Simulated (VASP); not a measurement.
# GdO (P-6m2) in VASP: further runs

GdO is run at these levels: PBE, LDA; tasks: single point.

All numbers are computed with VASP 6.6.1; they aren't measurements. Logs are shortened: lines on timing, memory, paths and dates and some standing lists are left out, and cuts for length are marked.

## Step 1: The cell of the first run

Symmetry: P-6m2, No. 187, hexagonal system. Conventional cell: a = 3.113 Å, b = 3.113 Å, c = 3.038 Å, α = 90.00°, β = 90.00°, γ = 120.00°. Gd (site symmetry -6m2) has 6 O at 2.35 Å and 2 Gd at 3.04 Å within 3.1 Å. O (site symmetry -6m2) has 6 Gd at 2.35 Å and 2 O at 3.04 Å within 3.1 Å.

## Step 2: Single point, PBE, collinear spin, ferromagnetic start

INCAR

```
ALGO = Normal
EDIFF = 1E-6
ENCUT = 520
GGA = PE
ISIF = 2
ISMEAR = -1
ISPIN = 2
LASPH = T
LCHARG = T
LELF = T
LMAXMIX = 6
LORBIT = 11
LREAL = F
LVHAR = T
LWAVE = F
MAGMOM = -5.69 0
NBANDS = 23
NELM = 150
PREC = Accurate
SIGMA = 0.05
```

KPOINTS

```
k-points
0
Gamma
  10 10 9
```

POSCAR

```
GdO
1.0
    3.1132995800      0.0000000000      0.0000000000
   -1.5566497900      2.6961965200      0.0000000000
    0.0000000000      0.0000000000      3.0384261400
Gd O
1 1
Direct
    0.0000000000      0.0000000000      0.0000000000
    0.6666666667      0.3333333333      0.5000000000
```

Potentials or basis: VASP PAW PBE potentials, release 64 (Gd, O).

Launch:

```bash
$ cat potpaw_PBE.64/Gd/POTCAR potpaw_PBE.64/O/POTCAR > POTCAR
$ mpirun -np 1 vasp_std > vasp.out
```

OUTCAR:

```text
EDIFF = 1E-6
   ENCUT = 520
   GGA = PE
   ISIF = 2
   ISMEAR = -1
   ISPIN = 2
   LASPH = T
   LORBIT = 11
   LREAL = F
   NELM = 150
   PREC = Accurate

 ion  position               nearest neighbor table
   1  0.000  0.000  0.000-   2 2.35   2 2.35   2 2.35   2 2.35   2 2.35   2 2.35
   2  0.667  0.333  0.500-   1 2.35   1 2.35   1 2.35   1 2.35   1 2.35   1 2.35

  LATTYP: Found a hexagonal cell.
 ALAT       =     3.1132995800
 C/A-ratio  =     0.9759504545

  Lattice vectors:

 A1 = (   3.1132995800,   0.0000000000,   0.0000000000)
 A2 = (  -1.5566497900,   2.6961965200,   0.0000000000)
 A3 = (   0.0000000000,   0.0000000000,   3.0384261400)

Analysis of symmetry for initial positions (statically):
=====================================================================
 Subroutine PRICEL returns:
 Original cell was already a primitive cell.

 Routine SETGRP: Setting up the symmetry group for a
 hexagonal supercell.

 Subroutine GETGRP returns: Found 12 space group operations
 (whereof 12 operations were pure point group operations)
 out of a pool of 24 trial point group operations.

The static configuration has the point symmetry D_3h.

Analysis of symmetry for dynamics (positions and initial velocities):
=====================================================================
 Subroutine PRICEL returns:
 Original cell was already a primitive cell.

 Routine SETGRP: Setting up the symmetry group for a
 hexagonal supercell.

 Subroutine GETGRP returns: Found 12 space group operations
 (whereof 12 operations were pure point group operations)
 out of a pool of 24 trial point group operations.

The dynamic configuration has the point symmetry D_3h.

Analysis of structural, dynamic, and magnetic symmetry:
=====================================================================
 Subroutine PRICEL returns:
 Original cell was already a primitive cell.

 Routine SETGRP: Setting up the symmetry group for a
 hexagonal supercell.

 Subroutine GETGRP returns: Found 12 space group operations
 (whereof 12 operations were pure point group operations)
 out of a pool of 24 trial point group operations.

The overall configuration has the point symmetry D_3h.

 Subroutine INISYM returns: Found 12 space group operations
 (whereof 12 operations are pure point group operations),
 and found     1 'primitive' translations

----------------------------------------------------------------------------------------

                                     Primitive cell

  volume of cell :      25.5048

  direct lattice vectors                    reciprocal lattice vectors
     3.113299580  0.000000000  0.000000000     0.321202626  0.185446423  0.000000000
    -1.556649790  2.696196520  0.000000000     0.000000000  0.370892846  0.000000000
     0.000000000  0.000000000  3.038426140     0.000000000  0.000000000  0.329117758

  length of vectors
     3.113299580  3.113299575  3.038426140     0.370892845  0.370892846  0.329117758

  position of ions in fractional coordinates (direct lattice)
     0.000000000  0.000000000  0.000000000
     0.666666667  0.333333333  0.500000000

  ion indices of the primitive-cell ions
   primitive index   ion index
                 1           1
                 2           2

----------------------------------------------------------------------------------------

 KPOINTS: k-points

Automatic generation of k-mesh.
 Grid dimensions read from file:
 generate k-points for:   10   10    9

 Generating k-lattice:

  Cartesian coordinates                     Fractional coordinates (reciprocal lattice)
     0.032120263  0.018544642  0.000000000     0.100000000  0.000000000  0.000000000
     0.000000000  0.037089285  0.000000000     0.000000000  0.100000000  0.000000000
     0.000000000  0.000000000  0.036568640     0.000000000  0.000000000  0.111111111

  Length of vectors
     0.037089285  0.037089285  0.036568640

  Shift w.r.t. Gamma in fractional coordinates (k-lattice)
     0.000000000  0.000000000  0.000000000

 Subroutine IBZKPT returns following result:
 ===========================================

 Found     70 irreducible k-points:

 Following reciprocal coordinates:
            Coordinates               Weight
  0.000000  0.000000  0.000000      1.000000
  0.100000  0.000000  0.000000      6.000000
  0.200000  0.000000  0.000000      6.000000
  0.300000  0.000000  0.000000      6.000000
  0.400000  0.000000  0.000000      6.000000
  0.500000  0.000000  0.000000      3.000000
[... 16 lines left out ...]
  0.300000  0.100000  0.111111     24.000000
  0.400000  0.100000  0.111111     24.000000
 [... further k-points ...]
   k-points           NKPTS =     70   k-points in BZ     NKDIM =     70   number of bands    NBANDS=     23
   number of dos      NEDOS =    301   number of ions     NIONS =      2
   total plane-waves  NPLWV =  13824
   dimension x,y,z NGX =    24 NGY =   24 NGZ =   24
   dimension x,y,z NGXF=    48 NGYF=   48 NGZF=   48
   ions per type =               1   1
   NGX,Y,Z   is equivalent  to a cutoff of  12.82, 12.82, 13.13 a.u.
   NGXF,Y,Z  is equivalent  to a cutoff of  25.63, 25.63, 26.26 a.u.
 SYSTEM =  unknown system
   PREC   = accura    normal or accurate (medium, high low for compatibility)
   ISTART =      0    job   : 0-new  1-cont  2-samecut
   ICHARG =      2    charge: 1-file 2-atom 10-const
   ISPIN  =      2    spin polarized calculation?
   LNONCOLLINEAR =      F non collinear calculations
   LSORBIT =      F    spin-orbit coupling
   LASPH  =      T    aspherical Exc in radial PAW
   ENCUT  =  520.0 eV  38.22 Ry    6.18 a.u.   5.79  5.79  5.65*2*pi/ulx,y,z
   NELM   =    150;   NELMIN=  2; NELMDL= -5     # of ELM steps
   EDIFF  = 0.1E-05   stopping-criterion for ELM
   LREAL  =      F    real-space projection
   EDIFFG = 0.1E-04   stopping-criterion for IOM
   NSW    =      0    number of steps for IOM
   IBRION =     -1    ionic relax: 0-MD 1-quasi-New 2-CG
   NFREE  =      0    steps in history (QN), initial steepest desc. (CG)
   ISIF   =      2    stress and relaxation
   ISYM   =      2    0-nonsym 1-usesym 2-fastsym
   POTIM  = 0.5000    time-step for ionic-motion
   TEBEG  =    0.0;   TEEND  =   0.0 temperature during run
   PSTRESS=    0.0 pullay stress
   NELECT =      24.0000    total number of electrons
   NUPDOWN=      -1.0000    fix difference up-down
   EMIN   =  10.00;   EMAX   =-10.00  energy-range for DOS
   EFERMI =   0.00;   METHOD = LEGACY
   ISMEAR =    -1;   SIGMA  =   0.05  broadening in eV -4-tet -1-fermi 0-gaus
   EFERMI_NEDOS =   21; number of points for ismear=-14 and -15
   IALGO  =     38    algorithm
   IMIX   =      4    mixing-type and parameters
     AMIX     =   0.40;   BMIX     =  1.00
     AMIX_MAG =   1.60;   BMIX_MAG =  1.00
  volume/ion in A,a.u.               =      12.75        86.06
  Fermi-wavevector in a.u.,A,eV,Ry     =   1.604248  3.031589 35.016116  2.573612
  Thomas-Fermi vector in A             =   2.700783
   LORBIT       =     11    0 simple, 1 ext, 2 COOP (PROOUT), +10 PAW based schemes
   GGA     = PE    functional components
   LHFCALC =     F    Hartree Fock is set to
   AEXX    =    0.0000 exact exchange contribution
   IVDW    =     0    specifies the selected vdW correction
   LEPSILON=     F    determine dielectric tensor
   LRPA    =     F    only Hartree local field effects (RPA)
 spin polarized calculation
  energy-cutoff  :      520.00
  volume of cell :       25.50
 maximum number of plane-waves:       701
 NGX is ok and might be reduce to    24
   NGX = 11   NGY = 11   NGZ = 11

 number of electron      23.9999995 magnetization      -7.1716568

 Free energy of the ion-electron system (eV)
  ---------------------------------------------------
  ext. energy  EPLUGINS =         0.00000000
  ---------------------------------------------------
  free energy    TOTEN  =       -21.27294188 eV

  energy without entropy =      -21.25840594  energy(sigma->0) =      -21.26567391

 E-fermi :   7.0943     XC(G=0): -12.5987

 val. band max:        7.0928244641   @ k =   0.4000   0.0000   0.3333
 cond. band min:       7.0982834838   @ k =   0.1000   0.1000   0.4444
 fundamental gap:      0.0054590196
 Fermi energy:         7.0942603394

 spin component 1

 k-point     1 :       0.0000    0.0000    0.0000
  band No.  band energies     occupation
      1     -35.1750      1.00000
      2     -13.3505      1.00000
      3     -12.8036      1.00000
      4     -12.4912      1.00000
      5     -12.4912      1.00000
      6       1.7211      1.00000
[... 15 lines left out ...]
     22      20.5512      0.00000
     23      24.3714      0.00000

 k-point     2 :       0.1000    0.0000    0.0000
  band No.  band energies     occupation
      1     -35.1429      1.00000
      2     -13.9226      1.00000
      3     -12.7593      1.00000
      4     -12.5541      1.00000
      5     -12.0662      1.00000
      6       1.4325      1.00000
[... 15 lines left out ...]
     22      20.9243      0.00000
     23      24.2182      0.00000

 k-point     3 :       0.2000    0.0000    0.0000
  band No.  band energies     occupation
      1     -35.0577      1.00000
      2     -14.8091      1.00000
      3     -12.7141      1.00000
      4     -12.6404      1.00000
      5     -11.5553      1.00000
      6       0.8660      1.00000
[... 15 lines left out ...]
     22      21.1284      0.00000
     23      24.7309      0.00000
[... 495 lines left out ...]
 k-point    23 :       0.3000    0.1000    0.1111
  band No.  band energies     occupation
      1     -34.8640      1.00000
      2     -15.8415      1.00000
      3     -13.1985      1.00000
      4     -12.7900      1.00000
      5     -10.8612      1.00000
      6       0.2685      1.00000
[... 15 lines left out ...]
     22      21.1443      0.00000
     23      24.7088      0.00000

 k-point    24 :       0.4000    0.1000    0.1111
  band No.  band energies     occupation
      1     -34.8020      1.00000
      2     -16.1632      1.00000
      3     -13.3373      1.00000
      4     -12.6505      1.00000
      5     -10.8426      1.00000
      6       0.0525      1.00000
[... 15 lines left out ...]
     22      21.2664      0.00000
     23      22.9807      0.00000

 [... further k-points ...]

 spin component 2

 k-point     1 :       0.0000    0.0000    0.0000
  band No.  band energies     occupation
      1     -38.2346      1.00000
      2     -15.0478      1.00000
      3     -14.7998      1.00000
      4     -14.7998      1.00000
      5     -13.4510      1.00000
      6       1.4077      1.00000
[... 15 lines left out ...]
     22      19.4983      0.00000
     23      23.5758      0.00000

 k-point     2 :       0.1000    0.0000    0.0000
  band No.  band energies     occupation
      1     -38.2081      1.00000
      2     -15.3278      1.00000
      3     -15.0124      1.00000
      4     -14.8525      1.00000
      5     -13.0387      1.00000
      6       1.1059      1.00000
[... 15 lines left out ...]
     22      19.9163      0.00000
     23      23.4401      0.00000

 k-point     3 :       0.2000    0.0000    0.0000
  band No.  band energies     occupation
      1     -38.1382      1.00000
      2     -16.2123      1.00000
      3     -14.9876      1.00000
      4     -14.9179      1.00000
      5     -12.4517      1.00000
      6       0.5302      1.00000
[... 15 lines left out ...]
     22      20.2448      0.00000
     23      23.6508      0.00000
[... 495 lines left out ...]
 k-point    23 :       0.3000    0.1000    0.1111
  band No.  band energies     occupation
      1     -37.9800      1.00000
      2     -17.2366      1.00000
      3     -15.3656      1.00000
      4     -15.0175      1.00000
      5     -11.7553      1.00000
      6      -0.0722      1.00000
[... 15 lines left out ...]
     22      20.2531      0.00000
     23      23.4113      0.00000

 k-point    24 :       0.4000    0.1000    0.1111
  band No.  band energies     occupation
      1     -37.9298      1.00000
      2     -17.5611      1.00000
      3     -15.4843      1.00000
      4     -14.9180      1.00000
      5     -11.6662      1.00000
      6      -0.2800      1.00000
[... 15 lines left out ...]
     22      20.0378      0.00000
     23      21.8459      0.00000

 [... further k-points ...]
[... 5 lines left out ...]
  --------------------------------------------------------------------------------------
  -------------------------------------------------------------------------------------
  Total        5.1609357      5.1609357      4.8545963      0.0000000      0.0000000      0.0000000
  in kB      324.2036444    324.2036430    304.9597786      0.0000000      0.0000000      0.0000000
  external PRESSURE =     317.7890220 kB  Pullay stress =       0.0000000 kB

 VOLUME and BASIS-vectors are now :
 -----------------------------------------------------------------------------
  energy-cutoff  :      520.00
  volume of cell :       25.50
      direct lattice vectors                 reciprocal lattice vectors
     3.113299580  0.000000000  0.000000000     0.321202626  0.185446423  0.000000000
    -1.556649790  2.696196520  0.000000000     0.000000000  0.370892846  0.000000000
     0.000000000  0.000000000  3.038426140     0.000000000  0.000000000  0.329117758

 POSITION                                       TOTAL-FORCE (eV/Angst)
 -----------------------------------------------------------------------------------
      0.00000      0.00000      0.00000        -0.000000      0.000000      0.000000
      1.55665      0.89873      1.51921         0.000000     -0.000000      0.000000
 -----------------------------------------------------------------------------------
    total drift:                               -0.000001      0.000000      0.000000

  FREE ENERGIE OF THE ION-ELECTRON SYSTEM (eV)
  ---------------------------------------------------
  free  energy   TOTEN  =       -21.2729418830 eV

  energy  without entropy=      -21.2584059422  energy(sigma->0) =      -21.26567391

 total charge

# of ion       s       p       d       f       tot
--------------------------------------------------
    1        2.036   5.634   0.755   7.076  15.501
    2        1.563   3.494   0.000   0.000   5.057
--------------------------------------------------
tot          3.599   9.129   0.755   7.076  20.558

 magnetization (x)

# of ion       s       p       d       f       tot
--------------------------------------------------
    1       -0.000   0.066  -0.170  -6.720  -6.824
    2        0.002   0.014   0.000   0.000   0.016
--------------------------------------------------
tot          0.002   0.080  -0.170  -6.720  -6.808
```

Run time: 2 min. Hardware: 1 thread of AMD EPYC 9R45 (Zen 5), shared host; peak memory 0.17 GiB.

Results:

```
Free energy                                           : -21.2729 eV
Pressure                                              : 31.8 GPa
Net moment                                            : -7.17 μB per cell
Site moments                                          : Gd -6.82; O +0.02 μB
Valence electrons inside the program's atomic spheres : Gd 15.50; O 5.06
```

Stress tensor (GPa, compression positive):
```
32.42  0.00  0.00
 0.00 32.42  0.00
 0.00  0.00 30.50
```

Caveat: spin-orbit coupling is left out, which moves the levels of the heavy elements; a cell with one magnetic atom can't hold antiferromagnetic order, which such compounds often take; without U or exact exchange the f levels are misplaced, which can close gaps and shift moments and volumes. The state reached can hang on the start; a lower one may exist.

(Continued in part 2 of 2.)
